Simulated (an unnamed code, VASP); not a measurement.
# Two plane-wave programs on TePb

The input POSCAR:

```
TePb
1.0
    0.0000000000      3.2678555508      3.2678555508
    3.2678555508      0.0000000000      3.2678555508
    3.2678555508      3.2678555508      0.0000000000
Te Pb
1 1
Direct
    0.5000000000      0.5000000000      0.5000000000
    0.0000000000      0.0000000000      0.0000000000
```

INCAR.step1

```
SYSTEM = TePb
PREC     = Accurate       ! precision mode
ENCUT    = 520            ! plane-wave cutoff, eV
EDIFF    = 1E-5           ! SCF threshold, eV
ISMEAR   = 0              ! smearing method
SIGMA    = 0.01           ! smearing width, eV
LREAL    = .False.        ! projectors in reciprocal space
LASPH    = .True.         ! aspherical terms in the spheres
NELM     = 60             ! most SCF steps
ALGO     = Normal         ! electronic algorithm
ISIF     = 2              ! what is computed and relaxed
LWAVE    = .True.         ! write WAVECAR
LCHARG   = .False.        ! write CHGCAR
GGA      = PE             ! functional
NBANDS   = 17             ! bands
```

INCAR.step2

```
SYSTEM = TePb
PREC     = Accurate       ! precision mode
ENCUT    = 520            ! plane-wave cutoff, eV
EDIFF    = 1E-6           ! SCF threshold, eV
ISMEAR   = 0              ! smearing method
SIGMA    = 0.01           ! smearing width, eV
LREAL    = .False.        ! projectors in reciprocal space
LASPH    = .True.         ! aspherical terms in the spheres
NELM     = 60             ! most SCF steps
ALGO     = Normal         ! electronic algorithm
ISIF     = 2              ! what is computed and relaxed
LWAVE    = .False.        ! write WAVECAR
LCHARG   = .False.        ! write CHGCAR
GGA      = PE             ! functional
LHFCALC  = .True.         ! exact exchange
AEXX     = 0.4            ! exact-exchange fraction
HFSCREEN = 0.3            ! screening, 1/A
PRECFOCK = Normal       
ISTART   = 1            
NBANDS   = 17             ! bands
```

The input KPOINTS:

```
Automatic mesh
0
Gamma
  4 4 4
  0 0 0
```

Input for the unnamed code:

```yaml
crystal:
  lattice:
    - [0.0, 3.2678555508, 3.2678555508]
    - [3.2678555508, 0.0, 3.2678555508]
    - [3.2678555508, 3.2678555508, 0.0]
  atoms:
    - { symbol: Te, position: [0.5, 0.5, 0.5] }
    - { symbol: Pb, position: [0.0, 0.0, 0.0] }
kpoints:
  mp_grid: { grid: [4, 4, 4] }
hamiltonian:
  xc: { exchange: pbe, correlation: pbe, exx: { coeff: 0.4, omega: 0.3 } }
scf:
  occupations: { method: fixed }
  n_extra_bands: 4
output:
  forces: true
  stress: true
  eigenvalues: true
```

Alike in both runs: task single point; functional PBE-based screened hybrid with a share of 0.4 of exact exchange and HFSCREEN = 0.3; k mesh 4 × 4 × 4; no spin polarisation.

|  | VASP | unnamed code |
| --- | --- | --- |
| version | VASP 6.6.1 | unnamed code |
| potentials or method | VASP PAW PBE potentials, release 64 (Te, Pb_d) | plane waves |
| plane-wave cutoff (eV) | 520 | 420 |
| occupations | gaussian, width 0.01 eV | fixed |
| valence electrons in the cell | 20 | 30 |

The unnamed code gave:

```
gap on the k mesh at the Fermi level (eV) : 1.27
pressure (GPa)                            : -0.7
```

Q: Estimate VASP's values.

A: gap on the k mesh at the Fermi level (eV): 1.21; pressure (GPa): -1.0.

VASP's potentials were made for PBE, not for PBE-based screened hybrid. VASP's potentials hold 20 valence electrons a cell and the unnamed code's 30, so a difference there can come from the potentials and not from the codes. The unnamed code's warnings: stress exchange threshold loose, stress scf threshold loose.

Neither program's run includes spin-orbit coupling.

Cost of the runs:

- unnamed code: 16 s of wall time on 4 threads of an Arm Neoverse N1, started by `dft run input.yaml --threads 4 --pin off --max-ram 3686MiB --backend cpu --events-out ev --progress --plain --runs-dir out`.

Each time is that of a single run on a host shared with other jobs, which can slow it. A time includes anything else that the run computed. The unnamed code was a development build. These times show the scale of the cost.
